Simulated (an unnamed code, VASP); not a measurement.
# One calculation of Si, two programs

The input INCAR:

```
SYSTEM = Si
ALGO = Normal
EDIFF = 1E-7
ENCUT = 520
ISIF = 2
ISMEAR = 0
LASPH = .TRUE.
LCHARG = .TRUE.
LELF = .TRUE.
LREAL = .FALSE.
LVHAR = .TRUE.
LWAVE = .FALSE.
NBANDS = 36
NELM = 100
PREC = Accurate
SIGMA = 0.03
```

Contents of KPOINTS:

```
k-points
0
G
  10 10 4
  0 0 0
```

The input POSCAR:

```
Si
1.0
    2.1133794871     -5.9191607477      0.0000000000
    2.1133794871      5.9191607477      0.0000000000
    0.0000000000      0.0000000000     12.5702440454
Si
12
Direct
    0.7570666288      0.2429333712      0.9449750226
    0.2429333712      0.7570666288      0.0550249774
    0.7570666288      0.2429333712      0.5550249774
    0.2429333712      0.7570666288      0.4449750226
    0.4287015211      0.5712984789      0.1572276936
    0.5712984789      0.4287015211      0.8427723064
    0.4287015211      0.5712984789      0.3427723064
    0.5712984789      0.4287015211      0.6572276936
    0.9711041075      0.0288958925      0.9092746508
    0.0288958925      0.9711041075      0.0907253492
    0.9711041075      0.0288958925      0.5907253492
    0.0288958925      0.9711041075      0.4092746508
```

Input for the unnamed code:

```yaml
crystal:
  lattice:
    - [2.1133794871, -5.9191607477, 0.0]
    - [2.1133794871, 5.9191607477, 0.0]
    - [0.0, 0.0, 12.5702440454]
  atoms:
    - { symbol: Si, position: [0.7570666288, 0.2429333712, 0.9449750226] }
    - { symbol: Si, position: [0.2429333712, 0.7570666288, 0.0550249774] }
    - { symbol: Si, position: [0.7570666288, 0.2429333712, 0.5550249774] }
    - { symbol: Si, position: [0.2429333712, 0.7570666288, 0.4449750226] }
    - { symbol: Si, position: [0.4287015211, 0.5712984789, 0.1572276936] }
    - { symbol: Si, position: [0.5712984789, 0.4287015211, 0.8427723064] }
    - { symbol: Si, position: [0.4287015211, 0.5712984789, 0.3427723064] }
    - { symbol: Si, position: [0.5712984789, 0.4287015211, 0.6572276936] }
    - { symbol: Si, position: [0.9711041075, 0.0288958925, 0.9092746508] }
    - { symbol: Si, position: [0.0288958925, 0.9711041075, 0.0907253492] }
    - { symbol: Si, position: [0.9711041075, 0.0288958925, 0.5907253492] }
    - { symbol: Si, position: [0.0288958925, 0.9711041075, 0.4092746508] }
basis:
  ecutwfc: 420
kpoints:
  mp_grid: { grid: [10, 10, 4] }
hamiltonian:
  xc: lda
  pseudopotentials: { kind: paw, paw: { folder: soft_1 } }
scf:
  occupations: { method: gaussian, width: 0.03 }
output:
  forces: true
  stress: true
  eigenvalues: true
```

Change from the starting cell: engineering shear strain xy +0.0000, equal normal strain along x and y +0.1125.

Alike in both runs: task single point; functional LDA; k mesh 10 × 10 × 4; occupations gaussian, width 0.03 eV; no spin polarisation.

|  | VASP | unnamed code |
| --- | --- | --- |
| version | VASP 6.6.1 | unnamed code |
| potentials or method | VASP PAW LDA potentials, release 64 (Si) | scalar-relativistic, plane waves, PAW |
| plane-wave cutoff (eV) | 520 | 420 |
| valence electrons in the cell | 48 | 48 |

The unnamed code gave:

```
gap on the k mesh at the Fermi level (eV)                     : none
pressure (GPa)                                                : -11.4
traceless stress, the component that is largest in VASP (GPa) : 7.67
rms of the force components (eV/Å)                            : 0.337
```

Estimate VASP's values.

gap on the k mesh at the Fermi level (eV): none; pressure (GPa): -11.4; traceless stress, the component that is largest in VASP (GPa): 7.69; rms of the force components (eV/Å): 0.337.

The unnamed code warns that its potentials were made for another functional, while VASP's fit it. LDA's correlation is that of Perdew and Zunger in VASP and of Perdew and Wang (1992) in the unnamed code. Atom by atom the forces differ by 0.002 eV/Å (rms over components). A gap of «none» marks a metal or a gap that the smearing closes.

Run times:

- unnamed code: 15 s of wall time on 4 threads of an Arm Neoverse V2, started by `dft run input.yaml --threads 4 --pin off --max-ram 8192MiB --backend cpu --events-out ev --progress --plain --runs-dir out`.

Each time is that of a single run on a host shared with other jobs, which can slow it. A run may also have computed things that aren't shown. The unnamed code was a development build.
